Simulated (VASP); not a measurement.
A run of VASP 6.6.1:

INCAR

```
PREC = Accurate
ENCUT = 520
EDIFF = 1E-8
ISMEAR = -1
SIGMA = 0.02
LREAL = False
LASPH = True
NELM = 100
ALGO = Fast
ISIF = 2
LWAVE = False
LCHARG = False
GGA = PE
LEFG = True
NBANDS = 19
```

KPOINTS

```
regular mesh
0
Gamma
  8 8 8
```

File POSCAR:

```
RaF2
1.0
    0.0000000000      3.1840000000      3.1840000000
    3.1840000000      0.0000000000      3.1840000000
    3.1840000000      3.1840000000      0.0000000000
Ra F
1 2
Direct
    0.0000000000      0.0000000000      0.0000000000
    0.2500000000      0.2500000000      0.2500000000
    0.7500000000      0.7500000000      0.7500000000
```

Potentials or basis: VASP PAW PBE potentials, release 64 (Ra_sv, F).

Command:

```sh
$ cat potpaw_PBE.64/Ra_sv/POTCAR potpaw_PBE.64/F/POTCAR > POTCAR
$ mpirun -np 1 vasp_std > vasp.out
```

Hardware: 1 thread of Intel(R) Xeon(R) Platinum 8259CL CPU @ 2.50GHz (Skylake/Cascade Lake), on a shared host.

Question: How long does it take, and how much memory?

Answer: Wall time 110 s on 1 thread of Intel(R) Xeon(R) Platinum 8259CL CPU @ 2.50GHz (Skylake/Cascade Lake), on a shared host, peak memory 0.24 GiB. Counts: scf iterations 27, k points 29.
